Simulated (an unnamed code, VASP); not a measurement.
# One calculation of ZnO, two programs

File INCAR:

```
SYSTEM = ZnO
ALGO = Normal ; EDIFF = 1E-6
ENCUT = 520 ; ISIF = 2
ISMEAR = 0 ; LASPH = .True.
LCHARG = .False. ; LREAL = .False.
LWAVE = .False. ; NBANDS = 26
NELM = 80 ; PREC = Accurate
SIGMA = 0.05
```

KPOINTS

```
k-points
0
Gamma
  12 12 6
  0 0 0
```

The input POSCAR:

```
ZnO
1.0
    3.2308276147      0.0000000000      0.0000000000
   -1.6154138073      2.7979787896      0.0000000000
    0.0000000000      0.0000000000      5.0148906235
Zn O
2 2
Direct
    0.3333333333      0.6666666667      0.0018514197
    0.6666666667      0.3333333333      0.5018514197
    0.3333333333      0.6666666667      0.3802485803
    0.6666666667      0.3333333333      0.8802485803
```

Input for the unnamed code:

```yaml
crystal:
  lattice:
    - [3.2308276147, 0.0, 0.0]
    - [-1.6154138073, 2.7979787896, 0.0]
    - [0.0, 0.0, 5.0148906235]
  atoms:
    - { symbol: Zn, position: [0.3333333333, 0.6666666667, 0.0018514197] }
    - { symbol: Zn, position: [0.6666666667, 0.3333333333, 0.5018514197] }
    - { symbol: O, position: [0.3333333333, 0.6666666667, 0.3802485803] }
    - { symbol: O, position: [0.6666666667, 0.3333333333, 0.8802485803] }
basis:
  ecutwfc: 520.0
kpoints:
  mp_grid: { grid: [12, 12, 6] }
hamiltonian:
  xc: lda
  pseudopotentials: { kind: paw, paw: { folder: soft_1 } }
scf:
  occupations: { method: gaussian, width: 0.05 }
output:
  forces: true
  stress: true
  eigenvalues: true
```

Alike in both runs: task single point; functional LDA; k mesh 12 × 12 × 6; occupations gaussian, width 0.05 eV; no spin polarisation.

|  | VASP | unnamed code |
| --- | --- | --- |
| version | VASP 6.6.1 | unnamed code |
| potentials or method | VASP PAW LDA potentials, release 64 (Zn, O), cutoff 520 eV | scalar-relativistic, plane waves, PAW |
| valence electrons in the cell | 36 | 36 |

```tsv
	VASP	unnamed code	unnamed code less VASP
gap on the k mesh at the Fermi level (eV)	0.86	0.85	-0.012
least direct gap on the mesh (eV)	0.86	0.85	-0.012
pressure (GPa)	1.5	0.4	-1.12
traceless stress, the component that is largest in VASP (GPa)	7.60	7.28	-0.316
rms of the force components (eV/Å)	0.287	0.268	-0.0190
```

LDA's correlation is that of Perdew and Zunger in VASP and of Perdew and Wang (1992) in the unnamed code. Atom by atom the forces differ by 0.019 eV/Å (rms over components).

Time and hardware:

- unnamed code: 23 s of wall time on 1 thread of an Arm Neoverse N1, started by `dft run input.yaml --threads 1 --pin off --max-ram 2048MiB --backend cpu --events-out ev --progress --plain --runs-dir out`.

Each run was timed once on a host shared with other jobs, which can slow it. A run may also have computed things that aren't shown. The unnamed code was a development build.
